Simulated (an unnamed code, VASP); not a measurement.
Two plane-wave programs on Na2S

File POSCAR:

```
Na2S
1.0
    0.0000000000      3.2554286299      3.2554286299
    3.2554286299      0.0000000000      3.2554286299
    3.2554286299      3.2554286299      0.0000000000
Na S
2 1
Direct
    0.2500000000      0.2500000000      0.2500000000
    0.7500000000      0.7500000000      0.7500000000
    0.0000000000      0.0000000000      0.0000000000
```

File INCAR.step1:

```
ALGO = Normal
EDIFF = 1E-5
ENCUT = 400
GGA = PE
GGA_COMPAT = False
ISIF = 2
ISMEAR = 0
ISYM = 0
LASPH = True
LCHARG = False
LREAL = False
LWAVE = True
NBANDS = 17
NELM = 120
PREC = Accurate
SIGMA = 0.01
```

The input INCAR.step2:

```
ALGO = Normal
EDIFF = 1E-6
ENCUT = 400
GGA = PE
GGA_COMPAT = False
HFSCREEN = 0.2079
ISIF = 2
ISMEAR = 0
ISTART = 1
ISYM = 0
LASPH = True
LCHARG = False
LHFCALC = True
LREAL = False
LWAVE = False
NBANDS = 17
NELM = 120
PREC = Accurate
PRECFOCK = Normal
SIGMA = 0.01
```

The input KPOINTS:

```
k-points
0
Gamma
  4 4 4
```

Input for the unnamed code:

```yaml
crystal:
  lattice:
    - [0.0, 3.2554286299, 3.2554286299]
    - [3.2554286299, 0.0, 3.2554286299]
    - [3.2554286299, 3.2554286299, 0.0]
  atoms:
    - { symbol: Na, position: [0.25, 0.25, 0.25] }
    - { symbol: Na, position: [0.75, 0.75, 0.75] }
    - { symbol: S, position: [0.0, 0.0, 0.0] }
  symmetry: { detect: false }
kpoints:
  mp_grid: { grid: [4, 4, 4] }
hamiltonian:
  xc: hse06
scf:
  occupations: { method: fixed }
  n_extra_bands: 4
output:
  forces: true
  stress: true
  eigenvalues: true
```

Alike in both runs: task single point; functional HSE06; k mesh 4 × 4 × 4; no spin polarisation.

|  | VASP | unnamed code |
| --- | --- | --- |
| version | VASP 6.6.1 | unnamed code |
| potentials or method | VASP PAW PBE potentials, release 64 (Na_pv, S) | plane waves |
| plane-wave cutoff (eV) | 400 | 420 |
| occupations | gaussian, width 0.01 eV | fixed |
| valence electrons in the cell | 20 | 24 |

The unnamed code gave:

```
gap on the k mesh at the Fermi level (eV) : 3.53
pressure (GPa)                            : 0.2
```

Q: Estimate VASP's values.

A: gap on the k mesh at the Fermi level (eV): 3.52; pressure (GPa): 0.0.

VASP's potentials hold 20 valence electrons a cell and the unnamed code's 24, so a difference there can come from the potentials and not from the codes. The unnamed code's warnings: hybrid solves reversed points apart, stress exchange threshold loose, stress scf threshold loose.

Cost of the runs:

|  | unnamed code | VASP |
| --- | --- | --- |
| wall time | 56 s | not given |
| run on | 4 threads | 1 core |
| processor | Arm Neoverse N1 | virtual AMD Turin |
| launch command | `dft run input.yaml --threads 4 --pin off --max-ram 3686MiB --backend cpu --events-out ev --progress --plain --runs-dir out` | `mpirun -np 1 vasp_std > vasp.out` |

Each time is that of a single run on a shared host, so it is rough. A time includes anything else that the run computed. The unnamed code was a development build.
